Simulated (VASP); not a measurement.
Wanted: the native input for a VASP 6.6.1 run.

```
Task                   : single point
Functional             : PBEsol
Potentials or basis    : VASP PAW PBE potentials, release 64 (Si, W_sv)
Cutoff                 : 520 eV
k mesh                 : 9 × 9 × 1
Occupations            : gaussian, width 0.05 eV
Spin                   : collinear spin
Starting moments       : [0.0, 0.0, 0.0, 0.0, 0.0, 0.0, 4.0] μB
Dipole correction      : yes
Further INCAR settings : ALGO = Normal; EDIFF = 1e-06; NBANDS = 32
```

The structure of Si6W lies in POSCAR:

```
Si6W
1.0
    3.8248883545      0.0000000000      0.0000000000
   -1.9124441773      3.3124504817      0.0000000000
    0.0000000000      0.0000000000     26.1211317213
Si W
6 1
Direct
    0.6666666667      0.3333333333      0.3254070340
    0.3333333333      0.6666666667      0.3559122531
    0.3333333333      0.6666666667      0.4464642100
    0.6666666667      0.3333333333      0.4756407863
    0.6666666667      0.3333333333      0.5672640819
    0.3333333333      0.6666666667      0.5929366410
    1.0000000000      1.0000000000      0.6186795259
```

One way to write it, as run:

INCAR

```
SYSTEM = Si6W
ALGO = Normal
DIPOL = 0.5 0.5 0.483
EDIFF = 1E-6
ENCUT = 520
GGA = PS
IDIPOL = 3
ISIF = 2
ISMEAR = 0
ISPIN = 2
LASPH = .True.
LCHARG = .False.
LDIPOL = .True.
LMAXMIX = 4
LORBIT = 11
LREAL = .False.
LWAVE = .False.
MAGMOM = 0 0 0 0 0 0 4
NBANDS = 32
NELM = 150
PREC = Accurate
SIGMA = 0.05
```

KPOINTS

```
k-points
0
Gamma
  9 9 1
  0 0 0
```

Potentials or basis: VASP PAW PBE potentials, release 64 (Si, W_sv).

Command:

```bash
$ cat potpaw_PBE.64/Si/POTCAR potpaw_PBE.64/W_sv/POTCAR > POTCAR
$ mpirun -np 1 vasp_std > vasp.out
```

It gave:

The largest force is 0.990 eV/Å and the net moment is 1.64 μB per cell. The site moments are Si +0.21, +0.02, +0.05, +0.01 (each value once); W +0.49 μB and the valence electrons inside the program's atomic spheres are Si 1.65, 1.68, 1.69, 1.67, 1.83 (each value once); W 12.36.

Caveat: a moment this small can come from the mesh or the smearing; the PAW data sets were made with another functional, which shifts forces and pressure a little.

Wall time 9.5 min on 1 thread of Intel(R) Xeon(R) Platinum 8488C (Sapphire Rapids), on a shared host, peak memory 0.61 GiB.
